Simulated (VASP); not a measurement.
Input of a VASP 6.6.1 run:

INCAR

```
PREC = Accurate
ENCUT = 600
EDIFF = 1E-6
ISMEAR = 0
SIGMA = 0.01
LREAL = False
LASPH = True
NELM = 120
ALGO = Normal
ISIF = 2
LWAVE = False
LCHARG = False
GGA = CA
NBANDS = 11
GGA_COMPAT = False
```

KPOINTS

```
Automatic mesh
0
Gamma
  4 4 4
```

The input POSCAR:

```
MgSe
1.0
    0.0000000000      2.7362693762      2.7362693762
    2.7362693762      0.0000000000      2.7362693762
    2.7362693762      2.7362693762      0.0000000000
Mg Se
1 1
Direct
    0.0000000000      0.0000000000      0.0000000000
    0.5000000000      0.5000000000      0.5000000000
```

Potentials or basis: VASP PAW LDA potentials, release 64 (Mg, Se).

The run is started by

```console
$ cat potpaw_LDA.64/Mg/POTCAR potpaw_LDA.64/Se/POTCAR > POTCAR
$ mpirun -np 1 vasp_std > vasp.out
```

(1) Estimate the pressure.

(2) What does it give for the band gap on the k mesh?

## Answers

(1) -2.7 GPa.

(2) 1.59 eV, indirect (least direct gap 2.30 eV).

Caveat: the k points lie up to 0.50 Å⁻¹ apart.

Timing: the LDA single point behind this (2 atoms in its input) took 2.5 s (wall time) on one MPI rank of Intel Xeon 6975P-C (Granite Rapids). The host was shared with other jobs.
